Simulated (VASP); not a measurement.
# TiC in VASP: notebook, part 4 of 4

VASP 6.6.1. The steps go on from the part before.

**5. Electric field gradients, PBEsol (equal xy, yz and zx shear strains of -1 %)**

Input file INCAR:

```
SYSTEM = TiC
PREC     = Accurate       ! precision mode
ENCUT    = 520            ! plane-wave cutoff, eV
EDIFF    = 1E-8           ! SCF threshold, eV
ISMEAR   = -1             ! smearing method
SIGMA    = 0.03           ! smearing width, eV
LREAL    = .FALSE.        ! projectors in reciprocal space
LASPH    = .TRUE.         ! aspherical terms in the spheres
NELM     = 60             ! most SCF steps
ALGO     = Normal         ! electronic algorithm
ISIF     = 2              ! what is computed and relaxed
LWAVE    = .FALSE.        ! write WAVECAR
LCHARG   = .FALSE.        ! write CHGCAR
GGA      = PS             ! functional
LEFG     = .TRUE.       
NBANDS   = 15             ! bands
```

Input file KPOINTS:

```
Automatic mesh
0
G
  14 14 14
  0 0 0
```

Input file POSCAR:

```
TiC
1.0
   -0.0216400000      2.1531800000      2.1531800000
    2.1531800000     -0.0216400000      2.1531800000
    2.1531800000      2.1531800000     -0.0216400000
Ti C
1 1
Direct
    0.0000000000      0.0000000000      0.0000000000
    0.5000000000      0.5000000000      0.5000000000
```

Potentials or basis: VASP PAW PBE potentials, release 64 (Ti_sv, C).

Launch:

```
cat potpaw_PBE.64/Ti_sv/POTCAR potpaw_PBE.64/C/POTCAR > POTCAR
mpirun -np 1 vasp_std > vasp.out
```

OUTCAR:

```text
SYSTEM = TiC
   PREC = Accurate
   ENCUT = 520
   EDIFF = 1E-8
   ISMEAR = -1
   LREAL = .FALSE.
   LASPH = .TRUE.
   NELM = 60
   ISIF = 2
   GGA = PS

 ion  position               nearest neighbor table
   1  0.000  0.000  0.000-   2 2.16   2 2.16   2 2.16   2 2.16   2 2.16   2 2.16
   2  0.500  0.500  0.500-   1 2.16   1 2.16   1 2.16   1 2.16   1 2.16   1 2.16

  LATTYP: Found a trigonal (rhomboedric) cell.
 ALAT       =     3.0451332507
 COS(alpha) =     0.4899250057

  Lattice vectors:

 A1 = (  -0.0216400000,   2.1531800000,   2.1531800000)
 A2 = (   2.1531800000,  -0.0216400000,   2.1531800000)
 A3 = (   2.1531800000,   2.1531800000,  -0.0216400000)

Analysis of symmetry for initial positions (statically):
=====================================================================
 Subroutine PRICEL returns:
 Original cell was already a primitive cell.

 Routine SETGRP: Setting up the symmetry group for a
 trigonal (rhombohedral) supercell.

 Subroutine GETGRP returns: Found 12 space group operations
 (whereof 12 operations were pure point group operations)
 out of a pool of 12 trial point group operations.

The static configuration has the point symmetry D_3d.

Analysis of symmetry for dynamics (positions and initial velocities):
=====================================================================
 Subroutine PRICEL returns:
 Original cell was already a primitive cell.

 Routine SETGRP: Setting up the symmetry group for a
 trigonal (rhombohedral) supercell.

 Subroutine GETGRP returns: Found 12 space group operations
 (whereof 12 operations were pure point group operations)
[... 578 lines left out ...]
      7       7.6480      2.00000
      8       8.2770      2.00000
      9      10.1136      0.00000
     10      11.6505      0.00000
     11      12.7382      0.00000
     12      13.8967      0.00000
     13      15.7483      0.00000
     14      21.4466      0.00000
     15      23.5791      0.00000

 [... further k-points ...]

------------------------ aborting loop because EDIFF is reached ----------------------------------------

  FORCE on cell =-STRESS in cart. coord.  units (eV):
  Direction    XX          YY          ZZ          XY          YZ          ZX
  --------------------------------------------------------------------------------------
  -------------------------------------------------------------------------------------
  Total       -0.7427530     -0.7427530     -0.7427530      0.2109222      0.2109222      0.2109222
  in kB      -58.7199836    -58.7199836    -58.7199836     16.6749245     16.6749245     16.6749245
  external PRESSURE =     -58.7199836 kB  Pullay stress =       0.0000000 kB

 VOLUME and BASIS-vectors are now :
 -----------------------------------------------------------------------------
  energy-cutoff  :      520.00
  volume of cell :       20.27
      direct lattice vectors                 reciprocal lattice vectors
    -0.021640000  2.153180000  2.153180000    -0.228742952  0.231065216  0.231065216
     2.153180000 -0.021640000  2.153180000     0.231065216 -0.228742952  0.231065216
     2.153180000  2.153180000 -0.021640000     0.231065216  0.231065216 -0.228742952

 POSITION                                       TOTAL-FORCE (eV/Angst)
 -----------------------------------------------------------------------------------
      0.00000      0.00000      0.00000         0.000000      0.000000      0.000000
      2.14236      2.14236      2.14236        -0.000000     -0.000000     -0.000000
 -----------------------------------------------------------------------------------
    total drift:                                0.000000     -0.000000     -0.000000

  FREE ENERGIE OF THE ION-ELECTRON SYSTEM (eV)
  ---------------------------------------------------
  free  energy   TOTEN  =       -19.7907121042 eV

  energy  without entropy=      -19.7897629314  energy(sigma->0) =      -19.79023752

 Electric field gradients (V/A^2)
---------------------------------------------------------------------
 ion       V_xx      V_yy      V_zz      V_xy      V_xz      V_yz
---------------------------------------------------------------------
   1       0.000     0.000    -0.000     0.176     0.176     0.176
   2       0.000     0.000    -0.000     0.435     0.435     0.435
---------------------------------------------------------------------

 Electric field gradients after diagonalization (V/A^2)
 (convention: |V_zz| > |V_xx| > |V_yy|)
----------------------------------------------------------------------
 ion       V_xx      V_yy      V_zz     asymmetry (V_yy - V_xx)/ V_zz
----------------------------------------------------------------------
   1      -0.176    -0.176     0.351       0.000
   2      -0.435    -0.435     0.869       0.000
----------------------------------------------------------------------

           NMR quadrupolar parameters

 Cq : quadrupolar parameter    Cq=e*Q*V_zz/h
 eta: asymmetry parameters     (V_yy - V_xx)/ V_zz
 Q  : nuclear electric quadrupole moment in mb (millibarn)
----------------------------------------------------------------------
 ion       Cq(MHz)       eta       Q (mb)
----------------------------------------------------------------------
   1       0.001       0.000       1.000
   2       0.002       0.000       1.000
----------------------------------------------------------------------
```

OSZICAR:

```text
N       E                     dE             d eps       ncg     rms          rms(c)
DAV:   1     0.116463548204E+03    0.11646E+03   -0.79312E+03  8656   0.127E+03
DAV:   2    -0.177619893296E+02   -0.13423E+03   -0.12582E+03  9277   0.334E+02
DAV:   3    -0.249692164781E+02   -0.72072E+01   -0.70984E+01 11063   0.767E+01
DAV:   4    -0.252062646530E+02   -0.23705E+00   -0.23683E+00 10986   0.128E+01
DAV:   5    -0.252117000457E+02   -0.54354E-02   -0.54339E-02 11118   0.174E+00    0.184E+01
DAV:   6    -0.203819373876E+02    0.48298E+01   -0.11200E+01 12279   0.559E+01    0.670E+00
DAV:   7    -0.198354927470E+02    0.54644E+00   -0.19554E+00 10214   0.198E+01    0.499E+00
DAV:   8    -0.198025398307E+02    0.32953E-01   -0.10957E-01  9888   0.374E+00    0.311E+00
DAV:   9    -0.197952996638E+02    0.72402E-02   -0.92813E-02 11146   0.391E+00    0.860E-01
DAV:  10    -0.197929441089E+02    0.23556E-02   -0.10979E-02 11883   0.148E+00    0.674E-01
DAV:  11    -0.197907830953E+02    0.21610E-02   -0.35572E-03 10047   0.835E-01    0.141E-01
DAV:  12    -0.197907260627E+02    0.57033E-04   -0.27826E-04 10159   0.161E-01    0.502E-02
DAV:  13    -0.197907123109E+02    0.13752E-04   -0.30414E-05 10614   0.450E-02    0.621E-03
DAV:  14    -0.197907123913E+02   -0.80402E-07   -0.77723E-07 10218   0.699E-03    0.446E-03
DAV:  15    -0.197907121392E+02    0.25215E-06   -0.23977E-07 11413   0.801E-03    0.172E-03
DAV:  16    -0.197907120970E+02    0.42170E-07   -0.36459E-08  9338   0.216E-03    0.509E-04
DAV:  17    -0.197907121042E+02   -0.72253E-08   -0.17031E-09  5867   0.430E-04
   1 F= -.19790712E+02 E0= -.19790238E+02  d E =-.949173E-03
```

stdout:

```text
POSCAR found type information on POSCAR TiC
 POSCAR found :  2 types and       2 ions
 scaLAPACK will be used
 -----------------------------------------------------------------------------
|                                                                             |
|                                                                             |
|     You enforced a specific xc type in the INCAR file but a different       |
|     I HOPE YOU KNOW WHAT YOU ARE DOING!                                     |
|                                                                             |
 -----------------------------------------------------------------------------

 LDA part: xc-table for (Slater+PW92), standard interpolation
 POSCAR, INCAR and KPOINTS ok, starting setup
 FFT: planning ... GRIDC
 FFT: planning ... GRID_SOFT
 FFT: planning ... GRID
 WAVECAR not read
 entering main loop
ion   1

ion   2
```

Wall time 76 s (1 thread of Intel Xeon Platinum 8259CL at 2.50GHz (Skylake/Cascade Lake), shared host); peak memory 0.21 GiB.

What came out:

```
Free energy                             : -19.7907 eV
Pressure                                : -5.9 GPa
Band gap on the k mesh                  : zero (bands 8 and 9 overlap by 1.11 eV)
Largest electric field gradient by atom : Ti +0.4; C +0.9 V/Å²
```

Levels at points of the mesh, in eV from the Fermi level:
```
           k point  band 4  band 5  band 6  band 7  band 8  band 9  band 10  band 11  band 12  band 13
(0.00, 0.00, 0.00)  -32.43  -12.37    0.63    0.63    0.77    1.68     1.68     1.75     1.75     1.80
(0.50, 0.00, 0.00)  -32.48   -8.86   -5.88   -2.93   -2.79    2.88     2.97     4.12     8.20     8.22
(0.50, 0.50, 0.00)  -32.60  -10.06   -3.43   -1.67   -0.08    0.06     2.75     3.54     3.55     5.89
(0.50, 0.50, 0.50)  -32.49   -8.75   -5.87   -2.98   -2.98    2.98     2.98     4.20     8.05     8.29
```

Electric field gradients, principal values (V/Å²):
```
atom   least  middle  greatest (by size)
1 Ti  -0.176  -0.176               0.351
 2 C  -0.435  -0.435               0.869
```

Caveat: the cell differs from its parent crystal (equal xy, yz and zx shear strains of -1 %); the cell stands under tension; without QUAD_EFG the Cq values of the log hold for a quadrupole moment of 1 mb, not for the nuclei; the PAW data sets were made with another functional, which shifts forces and pressure a little.

**6. Summary**

| cell | gap on the mesh (eV) | pressure (GPa) |
| --- | --- | --- |
| a = 3.030, b = 3.030, c = 2.999 Å, angles 60.3, 60.3, 59.3°, 2 atoms | none | 4.9 |
| a = 3.091, b = 3.091, c = 3.122 Å, angles 59.7, 59.7, 60.7°, 2 atoms | none | -14.5 |
| a = 3.045 Å, angles 60.7°, 2 atoms | none | -5.9 |

Alike in all rows: task electric field gradients; level PBEsol; potentials or basis VASP PAW PBE potentials, release 64 (Ti_sv, C); no spin polarisation; k mesh 14 × 14 × 14; cutoff (eV) 520; smearing fermi-dirac 0.03 eV.

Caveats: the PAW data sets were made with another functional, which shifts forces and pressure a little; the stress differs along the axes, from -1 to 8 GPa (at least some runs); the stress differs along the axes, from -17 to -10 GPa (at least some runs); the cell stands under tension (at least some runs).

Absolute energies hang on the potentials; compare differences alone.
